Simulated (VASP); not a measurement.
# Tb2GeO in VASP: further runs, part 2 of 3

VASP 6.6.1. The steps go on from the part before.

**3. Single point, PBE**

This run uses another cell than the first one, of 19.19 Å³/atom.

INCAR

```
  PREC = Accurate
  ENCUT = 600
  EDIFF = 1E-6
  ISMEAR = 0
  SIGMA = 0.15
  LREAL = False
  LASPH = True
  NELM = 200
  ALGO = Normal
  ISIF = 2
  LWAVE = False
  LCHARG = False
  GGA = PE
  NBANDS = 27
  GGA_COMPAT = False
  LMAXMIX = 6
```

KPOINTS

```
regular mesh
0
Gamma
  4 4 4
```

POSCAR

```
Tb2GeO
1.0
    1.7799768813      1.0276701316      6.9931788780
   -1.7799768813      1.0276701316      6.9931788780
    0.0000000000     -2.0553402632      6.9931788780
Tb Ge O
2 1 1
Direct
    0.7307278693      0.7307278693      0.7307278693
    0.2692721307      0.2692721307      0.2692721307
    0.5000000000      0.5000000000      0.5000000000
    0.0000000000      0.0000000000      0.0000000000
```

Potentials or basis: VASP PAW PBE potentials, release 64 (Tb_3, Ge_d, O), 4f in core.

Launch:

```console
cat potpaw_PBE.64/Tb_3/POTCAR potpaw_PBE.64/Ge_d/POTCAR potpaw_PBE.64/O/POTCAR > POTCAR
mpirun -np 1 vasp_std > vasp.out
```

OUTCAR:

```text
PREC = Accurate
   ENCUT = 600
   EDIFF = 1E-6
   ISMEAR = 0
   LREAL = False
   LASPH = True
   NELM = 200
   ISIF = 2
   GGA = PE

 ion  position               nearest neighbor table
   1  0.731  0.731  0.731-   4 2.46   4 2.46   4 2.46   3 2.98   3 2.98   3 2.98   2 3.38   2 3.38
                             2 3.38
   2  0.269  0.269  0.269-   4 2.46   4 2.46   4 2.46   3 2.98   3 2.98   3 2.98   1 3.38   1 3.38
                             1 3.38
   3  0.500  0.500  0.500-   2 2.98   2 2.98   1 2.98   1 2.98   2 2.98   1 2.98
   4  0.000  0.000  0.000-   1 2.46   1 2.46   2 2.46   2 2.46   1 2.46   2 2.46

  LATTYP: Found a trigonal (rhomboedric) cell.
 ALAT       =     7.2889625062
 COS(alpha) =     0.8807310801

  Lattice vectors:

 A1 = (   1.7799768813,   1.0276701316,   6.9931788780)
 A2 = (  -1.7799768813,   1.0276701316,   6.9931788780)
 A3 = (   0.0000000000,  -2.0553402632,   6.9931788780)

Analysis of symmetry for initial positions (statically):
=====================================================================
 Subroutine PRICEL returns:
 Original cell was already a primitive cell.

 Routine SETGRP: Setting up the symmetry group for a
 trigonal (rhombohedral) supercell.

 Subroutine GETGRP returns: Found 12 space group operations
 (whereof 12 operations were pure point group operations)
 out of a pool of 12 trial point group operations.

The static configuration has the point symmetry D_3d.

Analysis of symmetry for dynamics (positions and initial velocities):
=====================================================================
 Subroutine PRICEL returns:
 Original cell was already a primitive cell.

 Routine SETGRP: Setting up the symmetry group for a
 trigonal (rhombohedral) supercell.

 Subroutine GETGRP returns: Found 12 space group operations
 (whereof 12 operations were pure point group operations)
 out of a pool of 12 trial point group operations.

The dynamic configuration has the point symmetry D_3d.

[... 108 lines left out ...]
   IMIX   =      4    mixing-type and parameters
     AMIX     =   0.40;   BMIX     =  1.00
     AMIX_MAG =   1.60;   BMIX_MAG =  1.00
  volume/ion in A,a.u.               =      19.19       129.49
  Fermi-wavevector in a.u.,A,eV,Ry     =   1.295104  2.447392 22.820981  1.677295
  Thomas-Fermi vector in A             =   2.426645
   LORBIT       =      0    0 simple, 1 ext, 2 COOP (PROOUT), +10 PAW based schemes
   GGA     = PE    functional components
   LHFCALC =     F    Hartree Fock is set to
   AEXX    =    0.0000 exact exchange contribution
   IVDW    =     0    specifies the selected vdW correction
   LEPSILON=     F    determine dielectric tensor
   LRPA    =     F    only Hartree local field effects (RPA)
 non-spin polarized calculation
 Gauss-broadening in eV      SIGMA  =   0.15
  energy-cutoff  :      600.00
  volume of cell :       76.75
 maximum number of plane-waves:      2578
 NGX is ok and might be reduce to    60
   NGX = 29   NGY = 29   NGZ = 29

 number of electron      38.0000003 magnetization

 Free energy of the ion-electron system (eV)
  ---------------------------------------------------
  ext. energy  EPLUGINS =         0.00000000
  ---------------------------------------------------
  free energy    TOTEN  =       -25.45339692 eV

  energy without entropy =      -25.42862301  energy(sigma->0) =      -25.44100996

 E-fermi :   5.6035     XC(G=0): -10.9910

 val. band max:        5.5374716716   @ k =   0.2500   0.2500   0.2500
 cond. band min:       5.6172618740   @ k =  -0.2500   0.5000   0.2500
 fundamental gap:      0.0797902024
 Fermi energy:         5.6034903033

 k-point     1 :       0.0000    0.0000    0.0000
  band No.  band energies     occupation
      1     -18.8943      2.00000
      2     -18.8943      2.00000
      3     -18.8019      2.00000
      4     -18.8019      2.00000
      5     -18.7603      2.00000
      6     -18.1785      2.00000
[... 379 lines left out ...]
     26       8.5655      0.00000
     27      10.3544      0.00000

------------------------ aborting loop because EDIFF is reached ----------------------------------------

  FORCE on cell =-STRESS in cart. coord.  units (eV):
  Direction    XX          YY          ZZ          XY          YZ          ZX
  --------------------------------------------------------------------------------------
  -------------------------------------------------------------------------------------
  Total       -0.0345569     -0.0345569      0.5259103      0.0000000     -0.0000000      0.0000000
  in kB       -0.7213586     -0.7213586     10.9781284      0.0000000     -0.0000000      0.0000000
  external PRESSURE =       3.1784704 kB  Pullay stress =       0.0000000 kB

 VOLUME and BASIS-vectors are now :
 -----------------------------------------------------------------------------
  energy-cutoff  :      600.00
  volume of cell :       76.75
      direct lattice vectors                 reciprocal lattice vectors
     1.779976881  1.027670132  6.993178878     0.280902525  0.162179148  0.047665495
    -1.779976881  1.027670132  6.993178878    -0.280902525  0.162179148  0.047665495
     0.000000000 -2.055340263  6.993178878     0.000000000 -0.324358297  0.047665495

 POSITION                                       TOTAL-FORCE (eV/Angst)
 -----------------------------------------------------------------------------------
      0.00000      0.00000     15.33033         0.000000     -0.000000      0.024263
      0.00000      0.00000      5.64920         0.000000      0.000000     -0.024263
      0.00000      0.00000     10.48977         0.000000      0.000000     -0.000000
      0.00000      0.00000      0.00000         0.000000      0.000000      0.000000
 -----------------------------------------------------------------------------------
    total drift:                               -0.000000      0.000000      0.000000

  FREE ENERGIE OF THE ION-ELECTRON SYSTEM (eV)
  ---------------------------------------------------
  free  energy   TOTEN  =       -25.4533969185 eV

  energy  without entropy=      -25.4286230059  energy(sigma->0) =      -25.44100996
```

OSZICAR:

```text
N       E                     dE             d eps       ncg     rms          rms(c)
DAV:   1     0.300761388980E+03    0.30076E+03   -0.19365E+04   813   0.255E+03
DAV:   2     0.178367644488E+02   -0.28292E+03   -0.27262E+03   718   0.641E+02
DAV:   3    -0.248824571254E+02   -0.42719E+02   -0.41932E+02   842   0.151E+02
DAV:   4    -0.269146173094E+02   -0.20322E+01   -0.20138E+01   913   0.342E+01
DAV:   5    -0.269536787935E+02   -0.39061E-01   -0.38978E-01   849   0.507E+00    0.317E+01
DAV:   6    -0.255594931375E+02    0.13942E+01   -0.75298E+00   860   0.216E+01    0.239E+01
DAV:   7    -0.255072357215E+02    0.52257E-01   -0.15165E+00   912   0.741E+00    0.106E+01
DAV:   8    -0.254526487813E+02    0.54587E-01   -0.24876E-01   823   0.382E+00    0.121E+00
DAV:   9    -0.254539444019E+02   -0.12956E-02   -0.46129E-02   873   0.127E+00    0.421E-01
DAV:  10    -0.254536684710E+02    0.27593E-03   -0.57531E-03   951   0.552E-01    0.271E-01
DAV:  11    -0.254534100531E+02    0.25842E-03   -0.19225E-03  1022   0.260E-01    0.706E-02
DAV:  12    -0.254533986810E+02    0.11372E-04   -0.14005E-04   776   0.686E-02    0.511E-02
DAV:  13    -0.254533974116E+02    0.12693E-05   -0.37267E-05   860   0.381E-02    0.114E-02
DAV:  14    -0.254533969185E+02    0.49315E-06   -0.20724E-06   757   0.107E-02
   1 F= -.25453397E+02 E0= -.25441010E+02  d E =-.247739E-01
```

stdout:

```text
POSCAR found type information on POSCAR TbGeO
 POSCAR found :  3 types and       4 ions
 scaLAPACK will be used
 LDA part: xc-table for (Slater+PW92), standard interpolation
 POSCAR, INCAR and KPOINTS ok, starting setup
 FFT: planning ... GRIDC
 FFT: planning ... GRID_SOFT
 FFT: planning ... GRID
 WAVECAR not read
 entering main loop
```

Wall time 55 s (1 thread of Intel Xeon 6975P-C (Granite Rapids), shared host); peak memory 0.5 GiB.

What came out:

| Property | Result |
| --- | --- |
| Free energy | -25.4534 eV |
| Pressure | 0.3 GPa |
| Largest force | 0.024 eV/Å |
| Band gap on the k mesh | zero (bands 19 and 20 overlap by 1.16 eV) |

Forces on the atoms (eV/Å):
```
Tb   0.000  0.000  0.024
Tb   0.000  0.000 -0.024
Ge   0.000  0.000  0.000
O    0.000  0.000  0.000
```

Caveat: the k points lie up to 0.51 Å⁻¹ apart, too coarse for converged energies and pressures of a metal; spin-orbit coupling is left out, which moves the levels of the heavy elements; the 4f electrons are frozen in the core, so they carry no moment and show no levels; the run has no spin polarisation. With open d or f shells a metallic result of PBE can be an artefact of self-interaction; +U or a hybrid may open a gap.

**4. Relaxation of cell and atoms, PBE**

This run uses another cell than the first one, of 18.49 Å³/atom.

INCAR

```
PREC     = Accurate       # precision mode
ENCUT    = 600            # plane-wave cutoff, eV
EDIFF    = 1E-7           # SCF threshold, eV
ISMEAR   = 0              # smearing method
SIGMA    = 0.15           # smearing width, eV
LREAL    = F              # projectors in reciprocal space
LASPH    = T              # aspherical terms in the spheres
NELM     = 200            # most SCF steps
ALGO     = Normal         # electronic algorithm
ISIF     = 3              # what is computed and relaxed
LWAVE    = F              # write WAVECAR
LCHARG   = F              # write CHGCAR
GGA      = PE             # functional
IBRION   = 2              # ionic algorithm
NSW      = 36             # ionic steps
EDIFFG   = -0.08          # ionic threshold
GGA_COMPAT= F            
NELMIN   = 4            
LMAXMIX  = 6              # l up to which the mixer works
```

KPOINTS

```
Automatic mesh
0
Gamma
  4 4 4
```

POSCAR

```
Tb2GeO
1.0
    1.8574774900      1.0724151300      6.1872182600
   -1.8574774900      1.0724151300      6.1872182600
    0.0000000000     -2.1448302600      6.1872182600
Tb Ge O
2 1 1
Direct
    0.7404658200      0.7404658200      0.7404658200
    0.2595341800      0.2595341800      0.2595341800
    0.5000000000      0.5000000000      0.5000000000
    0.0000000000      0.0000000000      0.0000000000
```

Launch:

```console
cat potpaw_PBE.64/Tb_3/POTCAR potpaw_PBE.64/Ge_d/POTCAR potpaw_PBE.64/O/POTCAR > POTCAR
mpirun -np 1 vasp_std > vasp.out
```

Run time: 17 min. Hardware: 1 thread of Intel Xeon 6975P-C (Granite Rapids), shared host; peak memory 0.46 GiB.

The run converged. Its results:

- Free energy: -25.4540 eV
- Relaxed volume: 19.24 Å³/atom
- Relaxed cell: a = 7.332 Å, b = 7.332 Å, c = 7.332 Å, α = 28.05°, β = 28.05°, γ = 28.05°
- Space group after relaxing (to 0.1 Å): R-3m (No. 166)
- Energy gained by relaxing: 82.8 meV/atom
- Ionic steps: 20
- Pressure after relaxing: -0.2 GPa
- Largest force after relaxing: 0.048 eV/Å
- Band gap on the k mesh: zero (bands 19 and 20 overlap by 1.18 eV)

Forces in eV/Å, atoms in the order of the input:
```
Tb   0.000  0.000 -0.048
Tb   0.000  0.000  0.048
Ge   0.000  0.000  0.000
O    0.000  0.000  0.000
```

Stress tensor (GPa, compression positive):
```
-0.25  0.00  0.00
 0.00 -0.25  0.00
 0.00  0.00  0.00
```

Step by step:
```csv
step,energy change (eV),largest force (eV/Å),pressure (GPa),volume (Å³)
1,0.0000,1.1722,6.84,73.95
2,-0.0922,0.0289,-4.82,82.72
3,-0.1483,0.3991,-1.04,79.17
4,-0.1673,0.1612,-0.40,78.39
5,-0.1737,0.0662,0.29,77.70
6,-0.1749,0.0827,1.80,76.32
7,-0.1879,0.0858,1.11,76.72
8,-0.2427,0.0316,-0.62,77.88
9,-0.2437,0.8068,-2.96,80.01
10,-0.2799,0.1312,-1.73,78.71
11,-0.2749,0.5738,-2.58,79.55
12,-0.2860,0.3034,-2.11,79.05
13,-0.2923,0.4610,-1.98,78.94
14,-0.2923,0.4672,-1.98,78.93
15,-0.3014,0.4319,-1.55,78.48
16,-0.3185,0.3258,0.00,77.13
17,-0.3044,0.1093,3.46,74.47
18,-0.3212,0.2666,0.94,76.37
19,-0.3260,0.1863,0.65,76.52
20,-0.3314,0.0481,-0.17,76.97
```

Final structure:
```
Tb Ge O
1.0
     1.77668    1.02577    7.03948
    -1.77668    1.02577    7.03948
     0.00000   -2.05153    7.03948
Tb Ge O
2 1 1
Direct
  0.73104 0.73104 0.73104
  0.26896 0.26896 0.26896
  0.50000 0.50000 0.50000
  0.00000 0.00000 0.00000
```

Levels at points of the mesh, in eV from the Fermi level:
```
           k point  band 15  band 16  band 17  band 18  band 19  band 20  band 21  band 22  band 23
(0.00, 0.00, 0.00)    -5.73    -5.73    -2.36    -0.82     1.19     1.19     1.36     1.67     1.78
(0.50, 0.00, 0.00)    -5.65    -5.52    -3.81    -2.31    -1.01     0.35     0.37     2.39     3.37
(0.50, 0.50, 0.00)    -5.67    -5.64    -3.50    -1.86    -1.71     0.47     1.69     2.32     3.35
(0.50, 0.50, 0.50)    -5.72    -5.72    -3.91     0.19     0.88     0.88     1.23     1.94     1.94
```

Caveat: the k points lie up to 0.52 Å⁻¹ apart in the final cell, too coarse for converged energies and pressures of a metal; spin-orbit coupling is left out, which moves the levels of the heavy elements; the 4f electrons are frozen in the core, so they carry no moment and show no levels; the run has no spin polarisation; the relaxation stopped at a loose force limit of 0.08 eV/Å, so its end isn't a converged minimum. With open d or f shells a metallic result of PBE can be an artefact of self-interaction; +U or a hybrid may open a gap.

(Part 2 of 3 ends here.)
